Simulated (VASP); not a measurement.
Input of a VASP 6.6.1 run:

Contents of INCAR:

```
SYSTEM = BaO
PREC = Accurate
ENCUT = 520
EDIFF = 1E-6
ISMEAR = 0
SIGMA = 0.05
LREAL = .False.
LASPH = .True.
NELM = 120
ALGO = Normal
ISIF = 2
LWAVE = .False.
LCHARG = .False.
LDIPOL = .True.
IDIPOL = 3
DIPOL = 0.5 0.5 0.339
GGA = PE
NBANDS = 42
GGA_COMPAT = .False.
NELMDL = -8
```

The input KPOINTS:

```
Automatic mesh
0
Gamma
  8 8 1
  0 0 0
```

Contents of POSCAR:

```
BaO
1.0
    3.9414296015      0.0000000000      0.0000000000
    0.0000000000      3.9414296015      0.0000000000
    0.0000000000      0.0000000000     29.9404672871
Ba O
4 4
Direct
    0.0000000000      0.0000000000      0.2008436840
    0.5000000000      0.5000000000      0.2919932086
    1.0000000000      1.0000000000      0.3867675249
    0.5000000000      0.5000000000      0.4786299442
    0.5000000000      0.5000000000      0.2063917769
    0.0000000000      1.0000000000      0.2875935766
    0.5000000000      0.5000000000      0.3903487207
    0.0000000000      1.0000000000      0.4725228701
```

Potentials or basis: VASP PAW PBE potentials, release 64 (Ba_sv, O).

The run is started by

```bash
$ cat potpaw_PBE.64/Ba_sv/POTCAR potpaw_PBE.64/O/POTCAR > POTCAR
$ mpirun -np 1 vasp_std > vasp.out
```

Question: Estimate the largest force.

Answer: 0.214 eV/Å.

Question: Estimate the band gap on the k mesh.

Answer: 1.89 eV (least direct gap 1.97 eV).

Forces on the atoms (eV/Å):
```
Ba   0.000  0.000 -0.175
Ba   0.000  0.000  0.098
Ba   0.000  0.000 -0.193
Ba   0.000  0.000 -0.046
O    0.000  0.000 -0.123
O    0.000  0.000  0.076
O    0.000  0.000  0.149
O    0.000  0.000  0.214
```

Caveat: spin-orbit coupling is left out, which moves the levels of the heavy elements.

Time and hardware: the PBE single point behind this (8 atoms in its input) took 14 min of wall time on one MPI rank of virtual AMD Turin. The host was shared, so the time is rough.
